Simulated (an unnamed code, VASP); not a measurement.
**Two plane-wave programs on WS2**

```
CELL_PARAMETERS angstrom
6.24443 0.00000 0.00000
-3.12221 5.40783 0.00000
0.00000 0.00000 24.24000
ATOMIC_POSITIONS crystal
S 0.33333 0.16667 0.31340
S 0.33338 0.66576 0.31340
S 0.83247 0.16484 0.31340
S 0.83432 0.66579 0.31340
S 0.33317 0.16771 0.44296
S 0.33340 0.66577 0.44339
S 0.83141 0.16364 0.44296
S 0.83552 0.66594 0.44294
W 0.16574 0.33270 0.37830
W 0.16795 0.83339 0.37830
W 0.66669 0.33242 0.37829
W 0.66645 0.83122 0.37830
```

Alike in both runs: task single point; functional PBEsol; dispersion D3(BJ); k mesh 6 × 6 × 1; occupations gaussian, width 0.04 eV; no spin polarisation.

|  | VASP | unnamed code |
| --- | --- | --- |
| version | VASP 6.6.1 | unnamed code |
| potentials or method | VASP PAW PBE potentials, release 64 (S, W_sv), cutoff 520 eV | scalar-relativistic, plane waves, PAW |
| valence electrons in the cell | 104 | 104 |

```csv
,VASP,unnamed code,unnamed code less VASP
gap on the k mesh at the Fermi level (eV),1.99,1.99,0.000
least direct gap on the mesh (eV),1.99,1.99,0.000
rms of the force components (eV/Å),0.049,0.045,-0.0044
```

VASP's potentials were made for PBE, not for PBEsol, and the unnamed code warns of the same on its side.

Neither program's run includes spin-orbit coupling.

Cost of the runs:

|  | VASP | unnamed code |
| --- | --- | --- |
| wall time | not given | 18 s |
| run on | 1 core | 4 threads |
| processor | Intel Xeon Platinum 8259CL (Skylake/Cascade Lake) | Intel Xeon 6975P-C (Granite Rapids) |
| launch command | `mpirun -np 1 vasp_std > vasp.out` | `dft run input.yaml --threads 4 --pin off --max-ram 11264MiB --backend cpu --events-out ev --progress --plain --runs-dir out` |

Each time is that of a single run on a shared host, so it is rough. A run may also have computed things that aren't shown. The unnamed code was a development build. These times show the scale of the cost.
